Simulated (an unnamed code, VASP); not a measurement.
## One calculation of In5TeMo2, two programs

File INCAR:

```
SYSTEM = In5TeMo2
PREC     = Accurate       ! precision mode
ENCUT    = 500            ! plane-wave cutoff, eV
EDIFF    = 1E-7           ! SCF threshold, eV
ISMEAR   = 0              ! smearing method
SIGMA    = 0.2            ! smearing width, eV
LREAL    = .False.        ! projectors in reciprocal space
LASPH    = .True.         ! aspherical terms in the spheres
NELM     = 120            ! most SCF steps
ALGO     = Normal         ! electronic algorithm
ISIF     = 3              ! what is computed and relaxed
LWAVE    = .False.        ! write WAVECAR
LCHARG   = .False.        ! write CHGCAR
GGA      = PE             ! functional
IBRION   = 2              ! ionic algorithm
NSW      = 36             ! ionic steps
EDIFFG   = -0.08          ! ionic threshold
GGA_COMPAT= .False.      
NELMIN   = 4
```

KPOINTS

```
regular mesh
0
Gamma
  3 3 4
  0 0 0
```

File POSCAR:

```
In5TeMo2
1.0
    7.0201068700      0.0000000000      0.0000000000
   -3.5100534300      6.0795908800      0.0000000000
    0.0000000000      0.0000000000      4.6782584000
In Te Mo
5 1 2
Direct
    0.5000000000      0.0000000000      0.5000000000
    0.0000000000      0.5000000000      0.5000000000
    0.5000000000      0.5000000000      0.5000000000
    0.3333333300      0.6666666700      0.0000000000
    0.6666666700      0.3333333300      0.0000000000
    0.0000000000      0.0000000000      0.5000000000
    0.3333333300      0.6666666700      0.5000000000
    0.6666666700      0.3333333300      0.5000000000
```

Input for the unnamed code:

```yaml
crystal:
  lattice:
    - [7.02010687, 0.0, 0.0]
    - [-3.51005343, 6.07959088, 0.0]
    - [0.0, 0.0, 4.6782584]
  atoms:
    - { symbol: In, position: [0.5, 0.0, 0.5] }
    - { symbol: In, position: [0.0, 0.5, 0.5] }
    - { symbol: In, position: [0.5, 0.5, 0.5] }
    - { symbol: In, position: [0.33333333, 0.66666667, 0.0] }
    - { symbol: In, position: [0.66666667, 0.33333333, 0.0] }
    - { symbol: Te, position: [0.0, 0.0, 0.5] }
    - { symbol: Mo, position: [0.33333333, 0.66666667, 0.5] }
    - { symbol: Mo, position: [0.66666667, 0.33333333, 0.5] }
basis:
  ecutwfc: 420
kpoints:
  mp_grid: { grid: [3, 3, 4] }
hamiltonian:
  xc: pbe
scf:
  occupations: { method: gaussian, width: 0.2 }
  lower_state_search: "off"
output:
  forces: true
  stress: true
  eigenvalues: true
relax:
  adjacent_minimum: "off"
  f_tol: 0.08
  max_steps: 16
  cell: { stress_tol: 0.8 }
```

Alike in both runs: task relaxation of cell and atoms; functional PBE; k mesh 3 × 3 × 4; occupations gaussian, width 0.2 eV; no spin polarisation.

```csv
,VASP,unnamed code
version,VASP 6.6.1,unnamed code
potentials or method,"VASP PAW PBE potentials, release 64 (In_d, Te, Mo_sv), cutoff 500 eV","scalar-relativistic, plane waves, PAW"
valence electrons in the cell,99,109
```

|  | VASP | unnamed code | unnamed code less VASP |
| --- | --- | --- | --- |
| gap on the k mesh at the Fermi level, each at its own relaxed structure (eV) | none | none | - |
| relaxed volume (Å³/atom) | 47.87 | 47.67 | -0.202 |
| relaxed length of the cell vector where the two differ most in proportion (Å) | 5.376 | 5.420 | +0.0436 |

A gap of «none» marks a metal or a gap that the smearing closes. VASP's potentials hold 99 valence electrons a cell and the unnamed code's 109, so a difference there can come from the potentials and not from the codes.

Neither program's run includes spin-orbit coupling. Noted on VASP's run: the volume moved by over 15 %.

Run times:

|  | unnamed code | VASP |
| --- | --- | --- |
| wall time | 165 s | not given |
| run on | 1 thread | 1 core |
| processor | Arm Neoverse V1 | Intel Xeon 8259CL |
| launch command | `dft run input.yaml --threads 1 --pin off --max-ram 2560MiB --backend cpu --events-out ev --progress --plain --runs-dir out` | `mpirun -np 1 vasp_std > vasp.out` |

Each run was timed once on a shared host, so it is rough. The unnamed code's time covers its whole relaxation, of 10 steps. The unnamed code was a development build. These times show the scale of the cost.
